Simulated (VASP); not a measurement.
# WSe2 in VASP: a series of runs, part 2 of 2

VASP 6.6.1. The steps go on from the part before.

### 3 Single point, PBEsol (strain -0.0300 x Voigt [0, 1, 0, 0, 0, 0])

Contents of INCAR:

```
ALGO = Normal
EDIFF = 1E-7
ENCUT = 520
GGA = PS
ISIF = 2
ISMEAR = 0
LASPH = T
LCHARG = F
LREAL = F
LWAVE = F
NBANDS = 20
NELM = 60
PREC = Accurate
SIGMA = 0.05
```

Contents of KPOINTS:

```
k-points
0
Gamma
  12 12 2
```

Contents of POSCAR:

```
WSe2
1.0
    3.2702526784      0.0000000000      0.0000000000
   -1.6351263392      2.7471582394      0.0000000000
    0.0000000000      0.0000000000     16.6612169706
W Se
1 2
Direct
    0.0000000000      0.0000000000      0.0000000000
    0.3333333333      0.6666666667      0.1003992721
    0.3333333333      0.6666666667      0.8996007279
```

Potentials or basis: VASP PAW PBE potentials, release 64 (W_sv, Se).

Launch:

```sh
$ cat potpaw_PBE.64/W_sv/POTCAR potpaw_PBE.64/Se/POTCAR > POTCAR
$ mpirun -np 1 vasp_std > vasp.out
```

OUTCAR:

```text
EDIFF = 1E-7
   ENCUT = 520
   GGA = PS
   ISIF = 2
   ISMEAR = 0
   LASPH = T
   LREAL = F
   NELM = 60
   PREC = Accurate

 ion  position               nearest neighbor table
   1  0.000  0.000  0.000-   2 2.48   3 2.48   2 2.51   3 2.51   2 2.51   3 2.51
   2  0.333  0.667  0.100-   1 2.48   1 2.51   1 2.51
   3  0.333  0.667  0.900-   1 2.48   1 2.51   1 2.51

  Warning from LATTYP: Monoclinic adjustment (A1->A3, A2->A1, A3->A2)!
  LATTYP: Found a base centered orthorhombic cell.
 ALAT       =     3.2702526784
 B/A-ratio  =     1.6800892833
 C/A-ratio  =     5.0947797033

  Lattice vectors:

 A1 = (   1.6351263392,  -2.7471582394,   0.0000000000)
 A2 = (   1.6351263392,   2.7471582394,   0.0000000000)
 A3 = (   0.0000000000,   0.0000000000,  16.6612169706)

Analysis of symmetry for initial positions (statically):
=====================================================================
 Subroutine PRICEL returns:
 Original cell was already a primitive cell.

 Routine SETGRP: Setting up the symmetry group for a
 base centered orthorhombic supercell.

 Subroutine GETGRP returns: Found  4 space group operations
 (whereof  4 operations were pure point group operations)
 out of a pool of  8 trial point group operations.

The static configuration has the point symmetry C_2v.

Analysis of symmetry for dynamics (positions and initial velocities):
=====================================================================
 Subroutine PRICEL returns:
 Original cell was already a primitive cell.

 Routine SETGRP: Setting up the symmetry group for a
 base centered orthorhombic supercell.

 Subroutine GETGRP returns: Found  4 space group operations
 (whereof  4 operations were pure point group operations)
 out of a pool of  8 trial point group operations.

The dynamic configuration has the point symmetry C_2v.

 Subroutine INISYM returns: Found  4 space group operations
 (whereof  4 operations are pure point group operations),
 and found     1 'primitive' translations

----------------------------------------------------------------------------------------

                                     Primitive cell

  volume of cell :     149.6827

  direct lattice vectors                    reciprocal lattice vectors
     3.270252678  0.000000000  0.000000000     0.305786769  0.182006261  0.000000000
    -1.635126339  2.747158239  0.000000000     0.000000000  0.364012522  0.000000000
     0.000000000  0.000000000 16.661216971     0.000000000  0.000000000  0.060019625

  length of vectors
     3.270252678  3.196954260 16.661216971     0.355853660  0.364012522  0.060019625

  position of ions in fractional coordinates (direct lattice)
     0.000000000  0.000000000  0.000000000
     0.333333333  0.666666667  0.100399272
     0.333333333  0.666666667  0.899600728

  ion indices of the primitive-cell ions
   primitive index   ion index
                 1           1
                 2           2
                 3           3

----------------------------------------------------------------------------------------

 KPOINTS: k-points

Automatic generation of k-mesh.
 Grid dimensions read from file:
 generate k-points for:   12   12    2

 Generating k-lattice:

  Cartesian coordinates                     Fractional coordinates (reciprocal lattice)
     0.025482231  0.015167188  0.000000000     0.083333333  0.000000000  0.000000000
     0.000000000  0.030334377  0.000000000     0.000000000  0.083333333  0.000000000
     0.000000000  0.000000000  0.030009813     0.000000000  0.000000000  0.500000000

  Length of vectors
     0.029654472  0.030334377  0.030009813

  Shift w.r.t. Gamma in fractional coordinates (k-lattice)
     0.000000000  0.000000000  0.000000000

 Subroutine IBZKPT returns following result:
 ===========================================

 Found     86 irreducible k-points:

 Following reciprocal coordinates:
            Coordinates               Weight
  0.000000  0.000000  0.000000      1.000000
  0.083333 -0.000000  0.000000      4.000000
  0.166667  0.000000  0.000000      4.000000
  0.250000  0.000000  0.000000      4.000000
  0.333333  0.000000  0.000000      4.000000
  0.416667  0.000000  0.000000      4.000000
[... 16 lines left out ...]
  0.333333  0.166667  0.000000      4.000000
  0.416667  0.166667  0.000000      4.000000
 [... further k-points ...]
   k-points           NKPTS =     86   k-points in BZ     NKDIM =     86   number of bands    NBANDS=     20
   number of dos      NEDOS =    301   number of ions     NIONS =      3
   total plane-waves  NPLWV =  72576
   dimension x,y,z NGX =    24 NGY =   24 NGZ =  126
   dimension x,y,z NGXF=    48 NGYF=   48 NGZF=  252
   ions per type =               1   2
   NGX,Y,Z   is equivalent  to a cutoff of  12.20, 12.48, 12.57 a.u.
   NGXF,Y,Z  is equivalent  to a cutoff of  24.40, 24.96, 25.14 a.u.
 SYSTEM =  unknown system
   PREC   = accura    normal or accurate (medium, high low for compatibility)
   ISTART =      0    job   : 0-new  1-cont  2-samecut
   ICHARG =      2    charge: 1-file 2-atom 10-const
   ISPIN  =      1    spin polarized calculation?
   LNONCOLLINEAR =      F non collinear calculations
   LSORBIT =      F    spin-orbit coupling
   LASPH  =      T    aspherical Exc in radial PAW
   ENCUT  =  520.0 eV  38.22 Ry    6.18 a.u.   6.08  5.94 30.98*2*pi/ulx,y,z
   NELM   =     60;   NELMIN=  2; NELMDL= -5     # of ELM steps
   EDIFF  = 0.1E-06   stopping-criterion for ELM
   LREAL  =      F    real-space projection
   EDIFFG = 0.1E-05   stopping-criterion for IOM
   NSW    =      0    number of steps for IOM
   IBRION =     -1    ionic relax: 0-MD 1-quasi-New 2-CG
   NFREE  =      0    steps in history (QN), initial steepest desc. (CG)
   ISIF   =      2    stress and relaxation
   ISYM   =      2    0-nonsym 1-usesym 2-fastsym
   POTIM  = 0.5000    time-step for ionic-motion
   TEBEG  =    0.0;   TEEND  =   0.0 temperature during run
   PSTRESS=    0.0 pullay stress
   NELECT =      26.0000    total number of electrons
   NUPDOWN=      -1.0000    fix difference up-down
   EMIN   =  10.00;   EMAX   =-10.00  energy-range for DOS
   EFERMI =   0.00;   METHOD = LEGACY
   ISMEAR =     0;   SIGMA  =   0.05  broadening in eV -4-tet -1-fermi 0-gaus
   EFERMI_NEDOS =   21; number of points for ismear=-14 and -15
   IALGO  =     38    algorithm
   IMIX   =      4    mixing-type and parameters
     AMIX     =   0.40;   BMIX     =  1.00
     AMIX_MAG =   1.60;   BMIX_MAG =  1.00
  volume/ion in A,a.u.               =      49.89       336.70
  Fermi-wavevector in a.u.,A,eV,Ry     =   0.913430  1.726133 11.352086  0.834355
  Thomas-Fermi vector in A             =   2.037941
   LORBIT       =      0    0 simple, 1 ext, 2 COOP (PROOUT), +10 PAW based schemes
   GGA     = PS    functional components
   LHFCALC =     F    Hartree Fock is set to
   AEXX    =    0.0000 exact exchange contribution
   IVDW    =     0    specifies the selected vdW correction
   LEPSILON=     F    determine dielectric tensor
   LRPA    =     F    only Hartree local field effects (RPA)
 non-spin polarized calculation
 Gauss-broadening in eV      SIGMA  =   0.05
  energy-cutoff  :      520.00
  volume of cell :      149.68
 maximum number of plane-waves:      4084
   NGX = 13   NGY = 11   NGZ = 61

 number of electron      26.0000001 magnetization

 Free energy of the ion-electron system (eV)
  ---------------------------------------------------
  ext. energy  EPLUGINS =         0.00000000
  ---------------------------------------------------
  free energy    TOTEN  =       -23.18566595 eV

  energy without entropy =      -23.18566595  energy(sigma->0) =      -23.18566595

 E-fermi :  -0.4262     XC(G=0):  -4.9085

 val. band max:       -0.6714657341   @ k =   0.3333   0.3333   0.0000
 cond. band min:       0.9952956216   @ k =   0.1667   0.1667   0.0000
 fundamental gap:      1.6667613558
 Fermi energy:        -0.4262222297

 k-point     1 :       0.0000    0.0000    0.0000
  band No.  band energies     occupation
      1     -74.5312      2.00000
      2     -38.8453      2.00000
      3     -38.6667      2.00000
      4     -38.6181      2.00000
      5     -15.7803      2.00000
      6     -14.4380      2.00000
[... 12 lines left out ...]
     19       4.2956      0.00000
[... 513 lines left out ...]
      4     -38.7460      2.00000
      5     -13.3975      2.00000
      6     -13.2799      2.00000
[... 12 lines left out ...]
     19       7.5464      0.00000
     20       7.7227      0.00000

 [... further k-points ...]

------------------------ aborting loop because EDIFF is reached ----------------------------------------

  FORCE on cell =-STRESS in cart. coord.  units (eV):
  Direction    XX          YY          ZZ          XY          YZ          ZX
  --------------------------------------------------------------------------------------
  -------------------------------------------------------------------------------------
  Total        0.9271190      3.1403131      1.4007159      0.0000000      0.0000000      0.0000000
  in kB        9.9237172     33.6133522     14.9930137      0.0000000      0.0000000      0.0000000
  external PRESSURE =      19.5100277 kB  Pullay stress =       0.0000000 kB

 VOLUME and BASIS-vectors are now :
 -----------------------------------------------------------------------------
  energy-cutoff  :      520.00
  volume of cell :      149.68
      direct lattice vectors                 reciprocal lattice vectors
     3.270252678  0.000000000  0.000000000     0.305786769  0.182006261  0.000000000
    -1.635126339  2.747158239  0.000000000     0.000000000  0.364012522  0.000000000
     0.000000000  0.000000000 16.661216971     0.000000000  0.000000000  0.060019625

 POSITION                                       TOTAL-FORCE (eV/Angst)
 -----------------------------------------------------------------------------------
      0.00000      0.00000      0.00000         0.000000     -0.276736      0.000000
     -0.00000      1.83144      1.67277        -0.000000      0.138368      0.422091
     -0.00000      1.83144     14.98844        -0.000000      0.138368     -0.422091
 -----------------------------------------------------------------------------------
    total drift:                                0.000000      0.000110     -0.000000

  FREE ENERGIE OF THE ION-ELECTRON SYSTEM (eV)
  ---------------------------------------------------
  free  energy   TOTEN  =       -23.1856659526 eV

  energy  without entropy=      -23.1856659526  energy(sigma->0) =      -23.18566595
```

stdout:

```text
POSCAR found type information on POSCAR W Se
 POSCAR found :  2 types and       3 ions
 scaLAPACK will be used
 -----------------------------------------------------------------------------
|                                                                             |
|                                                                             |
|     You enforced a specific xc type in the INCAR file but a different       |
|     I HOPE YOU KNOW WHAT YOU ARE DOING!                                     |
|                                                                             |
 -----------------------------------------------------------------------------

 LDA part: xc-table for (Slater+PW92), standard interpolation
 POSCAR, INCAR and KPOINTS ok, starting setup
 FFT: planning ... GRIDC
 FFT: planning ... GRID_SOFT
 FFT: planning ... GRID
 WAVECAR not read
 entering main loop
```

Run time: 9.9 min. Hardware: 1 thread of Intel Xeon 8259CL, shared host; peak memory 0.43 GiB.

Results:

```yaml
Free_energy: -23.1857 eV
Largest_force: 0.444 eV/Å
Band_gap_on_the_k_mesh: 1.67 eV (least direct gap 1.86 eV)
```

Forces in eV/Å, atoms in the order of the input:
```
W    0.000 -0.277  0.000
Se   0.000  0.138  0.422
Se   0.000  0.138 -0.422
```

Caveat: the cell differs from its parent crystal (strain -0.0300 x Voigt [0, 1, 0, 0, 0, 0]); there is no dipole correction, which matters where the two faces differ; the PAW data sets were made with another functional, which shifts forces and pressure a little; spin-orbit coupling is left out, which moves the levels of the heavy elements.
